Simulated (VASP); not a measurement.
Runs of VASP 6.6.1 on Ni3Ge. The structure is that of space group Pm-3m (No. 221), or close to it. The cells are those of the table. 

```tsv
cell	further INCAR settings	gap on the mesh (eV)	pressure (GPa)
a = 3.578, b = 3.507, c = 3.507 Å, 4 atoms	ALGO = Fast; EDIFF = 1e-07; NBANDS = 30	none	-0.8
a = 3.472, b = 3.544, c = 3.544 Å, 4 atoms	ALGO = Fast; EDIFF = 1e-07; NBANDS = 30	none	1.2
a = 3.578, b = 3.512, c = 3.512 Å, 4 atoms	ALGO = Fast; EDIFF = 1e-06; NBANDS = 30	none	(a)
a = 3.419, b = 3.565, c = 3.565 Å, 4 atoms	ALGO = Fast; EDIFF = 1e-06; NBANDS = 30	none	2.1
```

Alike in all rows: task single point; level PBEsol; potentials or basis VASP PAW PBE potentials, release 64 (Ni, Ge_d); no spin polarisation; k mesh 14 × 14 × 14; cutoff (eV) 520; smearing gaussian 0.1 eV.

Fill in the values left out.

(a) -1.2.

Caveats: the PAW data sets were made with another functional, which shifts forces and pressure a little; the stress differs along the axes, from 0 to 6 GPa (at least some runs).

A k mesh can miss the band edges, and the runs leave out spin-orbit coupling on Ge.

A gap of «none» marks levels without a gap at the run's occupations.

Cost: 4 timed runs behind this (PBEsol single point; inputs of 4 atoms) took 3 to 4.1 min of wall time each, on one MPI rank of Intel Xeon 6975P-C (Granite Rapids). Launch command: `mpirun -np 1 vasp_std > vasp.out`. The hosts were shared with other jobs, which can slow a run.
